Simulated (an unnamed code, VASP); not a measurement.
# Two plane-wave programs on ScAl3

The input INCAR:

```
SYSTEM = ScAl3
  PREC = Accurate
  ENCUT = 520
  EDIFF = 1E-6
  ISMEAR = 0
  SIGMA = 0.15
  LREAL = .False.
  LASPH = .True.
  NELM = 80
  ALGO = Fast
  ISIF = 2
  LWAVE = .False.
  LCHARG = .True.
  GGA = PE
  LELF = .True.
  LVHAR = .True.
  NBANDS = 18
```

Contents of KPOINTS:

```
regular mesh
0
Gamma
  12 12 12
  0 0 0
```

The input POSCAR:

```
ScAl3
1.0
    4.1669105558      0.0000000000      0.0000000000
    0.0000000000      4.0437506378      0.0000000000
    0.0000000000      0.0000000000      4.1053305968
Sc Al
1 3
Direct
    0.0000000000      0.0000000000      0.0000000000
    0.5000000000      0.0000000000      0.5000000000
    0.0000000000      0.5000000000      0.5000000000
    0.5000000000      0.5000000000      0.0000000000
```

Input for the unnamed code:

```yaml
crystal:
  lattice:
    - [4.1669105558, 0.0, 0.0]
    - [0.0, 4.0437506378, 0.0]
    - [0.0, 0.0, 4.1053305968]
  atoms:
    - { symbol: Sc, position: [0.0, 0.0, 0.0] }
    - { symbol: Al, position: [0.5, 0.0, 0.5] }
    - { symbol: Al, position: [0.0, 0.5, 0.5] }
    - { symbol: Al, position: [0.5, 0.5, 0.0] }
basis:
  ecutwfc: 420
kpoints:
  mp_grid: { grid: [12, 12, 12] }
hamiltonian:
  xc: pbe
scf:
  occupations: { method: gaussian, width: 0.15 }
output:
  forces: true
  stress: true
  eigenvalues: true
```

Change from the starting cell: strain +0.0150 x Voigt [1, -1, 0, 0, 0, 0], atoms carried along.

Alike in both runs: task single point; functional PBE; k mesh 12 × 12 × 12; occupations gaussian, width 0.15 eV; no spin polarisation.

|  | VASP | unnamed code |
| --- | --- | --- |
| version | VASP 6.6.1 | unnamed code |
| potentials or method | VASP PAW PBE potentials, release 64 (Sc_sv, Al) | scalar-relativistic, plane waves, PAW |
| plane-wave cutoff (eV) | 520 | 420 |
| valence electrons in the cell | 20 | 20 |

|  | VASP | unnamed code | unnamed code less VASP |
| --- | --- | --- | --- |
| gap on the k mesh at the Fermi level (eV) | none | none | - |
| pressure (GPa) | 0.1 | 0.1 | +0.01 |
| traceless stress, the component that is largest in VASP (GPa) | -2.13 | -2.12 | +0.004 |

A gap of «none» marks a metal or a gap that the smearing closes.

Cost of the runs:

|  | unnamed code | VASP |
| --- | --- | --- |
| wall time | 16 s | not given |
| run on | 1 thread | 1 core |
| processor | Arm Neoverse V2 | Intel Xeon Platinum 8259CL (Skylake/Cascade Lake) |
| launch command | `dft run input.yaml --threads 1 --pin off --max-ram 2560MiB --backend cpu --events-out ev --progress --plain --runs-dir out` | `mpirun -np 1 vasp_std > vasp.out` |

Each time is that of a single run on a host shared with other jobs, which can slow it. A time includes anything else that the run computed. The unnamed code was a development build.
